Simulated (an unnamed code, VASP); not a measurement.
CuI: VASP beside the unnamed code

```
I Cu
1.0
     0.00000    3.03150    3.03150
     3.03150    0.00000    3.03150
     3.03150    3.03150    0.00000
I Cu
1 1
Cartesian
  0.0000 0.0000 0.0000
  4.5473 4.5473 4.5473
```

Alike in both runs: task relaxation of cell and atoms; functional PBE0; k mesh 4 × 4 × 4; occupations fermi-dirac, width 0.05 eV; no spin polarisation.

|  | VASP | unnamed code |
| --- | --- | --- |
| version | VASP 6.6.1 | unnamed code |
| potentials or method | VASP PAW PBE potentials, release 64 (I, Cu) | unnamed-code PAW |
| plane-wave cutoff (eV) | 600 | 420 |
| valence electrons in the cell | 18 | 36 |

VASP gave:

- gap on the k mesh at the Fermi level, each at its own relaxed structure (eV): 3.29
- relaxed volume (Å³/atom): 28.19
- relaxed length of the cell vector where the two differ most in proportion (Å): 4.304

Problem. What did the unnamed code give for the same quantities?

Solution. gap on the k mesh at the Fermi level, each at its own relaxed structure (eV): 3.29; relaxed volume (Å³/atom): 28.37; relaxed length of the cell vector where the two differ most in proportion (Å): 4.313.

VASP's potentials hold 18 valence electrons a cell and the unnamed code's 36, so a difference there can come from the potentials and not from the codes.

The k mesh is coarse, so the values compare programs but aren't converged. Spin-orbit coupling is off throughout. Noted on the unnamed code's run: the plane-wave basis is chosen anew once the cell has moved, so the energies of steps on either side of that aren't comparable.

Wall times: PBE0 cell relaxation in the unnamed code, 4.1 min on 2 threads of Intel Xeon at 2.5 GHz (Skylake/Cascade Lake). Each time covers all that its run computed. The hosts were shared, so the times are rough. The unnamed code was a development build.
